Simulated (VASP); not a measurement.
# BeH2 (R-3m) in VASP: single point with PBE

Aim: the single point of BeH2 with PBE.

All numbers are computed with VASP 6.6.1; they aren't measurements. Logs are shortened: lines on timing, memory, paths and dates and some standing lists are left out, and cuts for length are marked.

## (1) The cell of the first run

The structure is trigonal, space group R-3m (No. 166). The conventional cell has a = 3.348 Å, b = 3.348 Å, c = 9.148 Å, α = 90.00°, β = 90.00°, γ = 120.00°. Be (site symmetry -3m) has 2 H at 1.36 Å within 1.8 Å. H (site symmetry 3m) has 1 Be at 1.36 Å within 1.8 Å.

## (2) Single point, PBE

INCAR reads:

```
PREC = Accurate
ENCUT = 520
EDIFF = 1E-6
ISMEAR = 0
SIGMA = 0.1
LREAL = False
LASPH = True
NELM = 60
ALGO = Normal
ISIF = 2
LWAVE = False
LCHARG = False
GGA = PE
NBANDS = 9
```

KPOINTS reads:

```
regular mesh
0
Gamma
  6 6 6
```

POSCAR reads:

```
BeH2
1.0
    1.6740547500      0.9665159600      3.0491856300
   -1.6740547500      0.9665159600      3.0491856300
    0.0000000000     -1.9330319200      3.0491856300
Be H
1 2
Direct
    0.0000000000      0.0000000000      0.0000000000
    0.8509176600      0.8509176600      0.8509176600
    0.1490823400      0.1490823400      0.1490823400
```

Potentials or basis: VASP PAW PBE potentials, release 64 (Be, H).

On the command line:

```
cat potpaw_PBE.64/Be/POTCAR potpaw_PBE.64/H/POTCAR > POTCAR
mpirun -np 1 vasp_std > vasp.out
```

OUTCAR:

```text
PREC = Accurate
   ENCUT = 520
   EDIFF = 1E-6
   ISMEAR = 0
   LREAL = False
   LASPH = True
   NELM = 60
   ISIF = 2
   GGA = PE

 ion  position               nearest neighbor table
   1  0.000  0.000  0.000-   2 1.36   3 1.36
   2  0.851  0.851  0.851-   1 1.36
   3  0.149  0.149  0.149-   1 1.36

  LATTYP: Found a trigonal (rhomboedric) cell.
 ALAT       =     3.6102832871
 COS(alpha) =     0.5699818876

  Lattice vectors:

 A1 = (   1.6740547500,   0.9665159600,   3.0491856300)
 A2 = (  -1.6740547500,   0.9665159600,   3.0491856300)
 A3 = (   0.0000000000,  -1.9330319200,   3.0491856300)

Analysis of symmetry for initial positions (statically):
=====================================================================
 Subroutine PRICEL returns:
 Original cell was already a primitive cell.

 Routine SETGRP: Setting up the symmetry group for a
 trigonal (rhombohedral) supercell.

 Subroutine GETGRP returns: Found 12 space group operations
 (whereof 12 operations were pure point group operations)
 out of a pool of 12 trial point group operations.

The static configuration has the point symmetry D_3d.

Analysis of symmetry for dynamics (positions and initial velocities):
=====================================================================
 Subroutine PRICEL returns:
 Original cell was already a primitive cell.

 Routine SETGRP: Setting up the symmetry group for a
 trigonal (rhombohedral) supercell.

 Subroutine GETGRP returns: Found 12 space group operations
 (whereof 12 operations were pure point group operations)
 out of a pool of 12 trial point group operations.

The dynamic configuration has the point symmetry D_3d.

 Subroutine INISYM returns: Found 12 space group operations
 (whereof 12 operations are pure point group operations),
 and found     1 'primitive' translations

----------------------------------------------------------------------------------------

                                     Primitive cell

  volume of cell :      29.6015

  direct lattice vectors                    reciprocal lattice vectors
     1.674054750  0.966515960  3.049185630     0.298676014  0.172440677  0.109318806
    -1.674054750  0.966515960  3.049185630    -0.298676014  0.172440677  0.109318806
     0.000000000 -1.933031920  3.049185630     0.000000000 -0.344881354  0.109318806

  length of vectors
     3.610283287  3.610283287  3.610283287     0.361792413  0.361792413  0.361792413

  position of ions in fractional coordinates (direct lattice)
     0.000000000  0.000000000  0.000000000
     0.850917660  0.850917660  0.850917660
     0.149082340  0.149082340  0.149082340

  ion indices of the primitive-cell ions
   primitive index   ion index
                 1           1
                 2           2
                 3           3

----------------------------------------------------------------------------------------

 KPOINTS: regular mesh

Automatic generation of k-mesh.
 Grid dimensions read from file:
 generate k-points for:    6    6    6

 Generating k-lattice:

  Cartesian coordinates                     Fractional coordinates (reciprocal lattice)
     0.049779336  0.028740113  0.018219801     0.166666667  0.000000000  0.000000000
    -0.049779336  0.028740113  0.018219801     0.000000000  0.166666667  0.000000000
     0.000000000 -0.057480226  0.018219801     0.000000000  0.000000000  0.166666667

  Length of vectors
     0.060298735  0.060298735  0.060298735

  Shift w.r.t. Gamma in fractional coordinates (k-lattice)
     0.000000000  0.000000000  0.000000000

 Subroutine IBZKPT returns following result:
 ===========================================

 Found     32 irreducible k-points:

 Following reciprocal coordinates:
            Coordinates               Weight
  0.000000  0.000000  0.000000      1.000000
  0.166667  0.000000  0.000000      6.000000
  0.333333  0.000000  0.000000      6.000000
  0.500000  0.000000  0.000000      3.000000
  0.166667  0.166667  0.000000      6.000000
  0.333333  0.166667  0.000000     12.000000
[... 16 lines left out ...]
  0.500000  0.500000  0.166667      6.000000
 -0.333333  0.500000  0.166667     12.000000
 [... further k-points ...]
   k-points           NKPTS =     32   k-points in BZ     NKDIM =     32   number of bands    NBANDS=      9
   number of dos      NEDOS =    301   number of ions     NIONS =      3
   total plane-waves  NPLWV =  21952
   dimension x,y,z NGX =    28 NGY =   28 NGZ =   28
   dimension x,y,z NGXF=    56 NGYF=   56 NGZF=   56
   ions per type =               1   2
   NGX,Y,Z   is equivalent  to a cutoff of  12.89, 12.89, 12.89 a.u.
   NGXF,Y,Z  is equivalent  to a cutoff of  25.79, 25.79, 25.79 a.u.
 SYSTEM =  unknown system
   PREC   = accura    normal or accurate (medium, high low for compatibility)
   ISTART =      0    job   : 0-new  1-cont  2-samecut
   ICHARG =      2    charge: 1-file 2-atom 10-const
   ISPIN  =      1    spin polarized calculation?
   LNONCOLLINEAR =      F non collinear calculations
   LSORBIT =      F    spin-orbit coupling
   LASPH  =      T    aspherical Exc in radial PAW
   ENCUT  =  520.0 eV  38.22 Ry    6.18 a.u.   6.71  6.71  6.71*2*pi/ulx,y,z
   NELM   =     60;   NELMIN=  2; NELMDL= -5     # of ELM steps
   EDIFF  = 0.1E-05   stopping-criterion for ELM
   LREAL  =      F    real-space projection
   EDIFFG = 0.1E-04   stopping-criterion for IOM
   NSW    =      0    number of steps for IOM
   IBRION =     -1    ionic relax: 0-MD 1-quasi-New 2-CG
   NFREE  =      0    steps in history (QN), initial steepest desc. (CG)
   ISIF   =      2    stress and relaxation
   ISYM   =      2    0-nonsym 1-usesym 2-fastsym
   POTIM  = 0.5000    time-step for ionic-motion
   TEBEG  =    0.0;   TEEND  =   0.0 temperature during run
   PSTRESS=    0.0 pullay stress
   NELECT =       4.0000    total number of electrons
   NUPDOWN=      -1.0000    fix difference up-down
   EMIN   =  10.00;   EMAX   =-10.00  energy-range for DOS
   EFERMI =   0.00;   METHOD = LEGACY
   ISMEAR =     0;   SIGMA  =   0.10  broadening in eV -4-tet -1-fermi 0-gaus
   EFERMI_NEDOS =   21; number of points for ismear=-14 and -15
   IALGO  =     38    algorithm
   IMIX   =      4    mixing-type and parameters
     AMIX     =   0.40;   BMIX     =  1.00
     AMIX_MAG =   1.60;   BMIX_MAG =  1.00
  volume/ion in A,a.u.               =       9.87        66.59
  Fermi-wavevector in a.u.,A,eV,Ry     =   0.840086  1.587532  9.602228  0.705744
  Thomas-Fermi vector in A             =   1.954410
   LORBIT       =      0    0 simple, 1 ext, 2 COOP (PROOUT), +10 PAW based schemes
   GGA     = PE    functional components
   LHFCALC =     F    Hartree Fock is set to
   AEXX    =    0.0000 exact exchange contribution
   IVDW    =     0    specifies the selected vdW correction
   LEPSILON=     F    determine dielectric tensor
   LRPA    =     F    only Hartree local field effects (RPA)
 non-spin polarized calculation
 Gauss-broadening in eV      SIGMA  =   0.10
  energy-cutoff  :      520.00
  volume of cell :       29.60
 maximum number of plane-waves:       813
   NGX = 13   NGY = 13   NGZ = 13

 number of electron       4.0000000 magnetization

 Free energy of the ion-electron system (eV)
  ---------------------------------------------------
  ext. energy  EPLUGINS =         0.00000000
  ---------------------------------------------------
  free energy    TOTEN  =        -8.02434840 eV

  energy without entropy =       -8.02171300  energy(sigma->0) =       -8.02303070

 E-fermi :   0.2670     XC(G=0):  -7.5946

 val. band max:        0.2010648711   @ k =   0.1667   0.0000   0.0000
 cond. band min:       0.2926962898   @ k =  -0.3333   0.3333   0.3333
 fundamental gap:      0.0916314187
 Fermi energy:         0.2669665067

 k-point     1 :       0.0000    0.0000    0.0000
  band No.  band energies     occupation
      1      -7.8687      2.00000
      2       0.6870      0.00000
      3       6.6804      0.00000
      4       7.8584      0.00000
      5       7.8584      0.00000
      6      10.1044      0.00000
      7      13.7138      0.00000
      8      13.7138      0.00000
      9      14.8814      0.00000

 k-point     2 :       0.1667    0.0000    0.0000
  band No.  band energies     occupation
      1      -7.4270      2.00000
      2       0.2011      1.64866
      3       4.8129      0.00000
      4       7.4720      0.00000
      5       8.2460      0.00000
      6      10.1434      0.00000
      7      13.5899      0.00000
      8      14.6165      0.00000
      9      14.9099      0.00000

 k-point     3 :       0.3333    0.0000    0.0000
  band No.  band energies     occupation
      1      -6.1587      2.00000
      2      -1.2976      2.00000
      3       2.4611      0.00000
      4       6.9113      0.00000
      5       8.5252      0.00000
      6      11.1972      0.00000
      7      12.3198      0.00000
      8      13.1844      0.00000
      9      14.5158      0.00000

 k-point     4 :       0.5000    0.0000    0.0000
  band No.  band energies     occupation
      1      -4.7964      2.00000
      2      -2.9448      2.00000
      3       1.7614      0.00000
      4       6.6963      0.00000
      5       8.5181      0.00000
      6      11.7192      0.00000
      7      11.9454      0.00000
      8      12.0661      0.00000
      9      15.5504      0.00000
[... 205 lines left out ...]
 k-point    22 :      -0.1667    0.3333    0.1667
  band No.  band energies     occupation
      1      -5.0719      2.00000
      2      -2.0385      2.00000
      3       2.2353      0.00000
      4       3.8566      0.00000
      5       8.3586      0.00000
      6       9.3733      0.00000
      7      13.2637      0.00000
      8      14.5608      0.00000
      9      18.3223      0.00000

 k-point    23 :       0.5000    0.5000    0.1667
  band No.  band energies     occupation
      1      -5.1579      2.00000
      2      -1.6665      2.00000
      3       1.2246      0.00000
      4       5.1358      0.00000
      5       6.3800      0.00000
      6       8.8917      0.00000
      7      15.0784      0.00000
      8      17.5650      0.00000
      9      18.3560      0.00000

 k-point    24 :      -0.3333    0.5000    0.1667
  band No.  band energies     occupation
      1      -4.1963      2.00000
      2      -2.4266      2.00000
      3       1.2319      0.00000
      4       2.9008      0.00000
      5       7.9108      0.00000
      6       9.5500      0.00000
      7      13.8090      0.00000
      8      16.5682      0.00000
      9      18.4894      0.00000

 [... further k-points ...]
[... 5 lines left out ...]
  --------------------------------------------------------------------------------------
  -------------------------------------------------------------------------------------
  Total        1.3255310      1.3255310     -0.4650576      0.0000000      0.0000000      0.0000000
  in kB       71.7441786     71.7441785    -25.1711771      0.0000000      0.0000000      0.0000000
  external PRESSURE =      39.4390600 kB  Pullay stress =       0.0000000 kB

 VOLUME and BASIS-vectors are now :
 -----------------------------------------------------------------------------
  energy-cutoff  :      520.00
  volume of cell :       29.60
      direct lattice vectors                 reciprocal lattice vectors
     1.674054750  0.966515960  3.049185630     0.298676014  0.172440677  0.109318806
    -1.674054750  0.966515960  3.049185630    -0.298676014  0.172440677  0.109318806
     0.000000000 -1.933031920  3.049185630     0.000000000 -0.344881354  0.109318806

 POSITION                                       TOTAL-FORCE (eV/Angst)
 -----------------------------------------------------------------------------------
      0.00000      0.00000      0.00000         0.000000      0.000000     -0.000000
      0.00000      0.00000      7.78382         0.000000     -0.000000      0.654937
      0.00000      0.00000      1.36374         0.000000      0.000000     -0.654937
 -----------------------------------------------------------------------------------
    total drift:                               -0.000000      0.000000      0.000000

  FREE ENERGIE OF THE ION-ELECTRON SYSTEM (eV)
  ---------------------------------------------------
  free  energy   TOTEN  =        -8.0243483958 eV

  energy  without entropy=       -8.0217130029  energy(sigma->0) =       -8.02303070
```

It took 6.5 s on 1 thread of Intel Xeon Platinum 8559C (Emerald Rapids), shared host; peak memory 0.14 GiB.

Results:

* Free energy: -8.0243 eV
* Pressure: 3.9 GPa
* Largest force: 0.655 eV/Å
* Band gap on the k mesh: zero (band 2 reaches 0.69 eV, above the bottom of band 3 at 0.29 eV)

Forces in eV/Å, atoms in the order of the input:
```
Be   0.000  0.000  0.000
H    0.000  0.000  0.655
H    0.000  0.000 -0.655
```

Stress tensor (GPa, compression positive):
```
 7.17  0.00  0.00
 0.00  7.17  0.00
 0.00  0.00 -2.52
```

Caveat: the k points lie up to 0.38 Å⁻¹ apart.
